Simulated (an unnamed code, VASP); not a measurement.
Ge in VASP and in the unnamed code

The input INCAR:

```
ALGO = Normal
EDIFF = 1E-6
ENCUT = 620
GGA = PE
GGA_COMPAT = False
ISIF = 2
ISMEAR = 0
KPAR = 8
LASPH = True
LCHARG = False
LREAL = False
LWAVE = False
NBANDS = 66
NELM = 120
PREC = Accurate
SIGMA = 0.1
```

Contents of KPOINTS:

```
k-points
0
Gamma
  6 6 6
```

POSCAR

```
Ge
1.0
    1.7405923900      1.0049314900     12.4737233900
   -1.7405923900      1.0049314900     12.4737233900
    0.0000000000     -2.0098629700     12.4737233900
Ge
8
Direct
    0.0000000000      0.0000000000      0.0000000000
    0.5000000000      0.5000000000      0.5000000000
    0.9143689900      0.9143689900      0.9143689900
    0.0856310100      0.0856310100      0.0856310100
    0.7925329800      0.7925329800      0.7925329800
    0.2074670200      0.2074670200      0.2074670200
    0.6241740000      0.6241740000      0.6241740000
    0.3758260000      0.3758260000      0.3758260000
```

Input for the unnamed code:

```yaml
crystal:
  lattice:
    - [1.74059239, 1.00493149, 12.47372339]
    - [-1.74059239, 1.00493149, 12.47372339]
    - [0.0, -2.00986297, 12.47372339]
  atoms:
    - { symbol: Ge, position: [0.0, 0.0, 0.0] }
    - { symbol: Ge, position: [0.5, 0.5, 0.5] }
    - { symbol: Ge, position: [0.91436899, 0.91436899, 0.91436899] }
    - { symbol: Ge, position: [0.08563101, 0.08563101, 0.08563101] }
    - { symbol: Ge, position: [0.79253298, 0.79253298, 0.79253298] }
    - { symbol: Ge, position: [0.20746702, 0.20746702, 0.20746702] }
    - { symbol: Ge, position: [0.624174, 0.624174, 0.624174] }
    - { symbol: Ge, position: [0.375826, 0.375826, 0.375826] }
basis:
  ecutwfc: 420
kpoints:
  mp_grid: { grid: [6, 6, 6] }
hamiltonian:
  xc: pbe
scf:
  occupations: { method: gaussian, width: 0.1 }
  lower_state_search: "off"
output:
  forces: true
  stress: true
  eigenvalues: true
```

Alike in both runs: task single point; functional PBE; k mesh 6 × 6 × 6; occupations gaussian, width 0.1 eV; no spin polarisation.

|  | VASP | unnamed code |
| --- | --- | --- |
| version | VASP 6.6.1 | unnamed code |
| potentials or method | VASP PAW PBE potentials, release 64 (Ge_d) | scalar-relativistic, plane waves, PAW |
| plane-wave cutoff (eV) | 620 | 420 |
| valence electrons in the cell | 112 | 112 |

|  | VASP | unnamed code | unnamed code less VASP |
| --- | --- | --- | --- |
| gap on the k mesh at the Fermi level (eV) | none | none | - |
| pressure (GPa) | 21.7 | 21.6 | -0.18 |
| rms of the force components (eV/Å) | 0.164 | 0.164 | +0.0001 |

Atom by atom the forces differ by 0.000 eV/Å (rms over components). A gap of «none» marks a metal or a gap that the smearing closes. With one functional, cell and mesh, what is left measures potentials, basis and numerics.

Run times:

- unnamed code: 17 s of wall time on 1 thread of an Arm Neoverse V1, started by `dft run input.yaml --threads 1 --pin off --max-ram 2560MiB --backend cpu --events-out ev --progress --plain --runs-dir out`.

Each run was timed once on a shared host, so it is rough. A run may also have computed things that aren't shown. The unnamed code was a development build. These times show the scale of the cost.
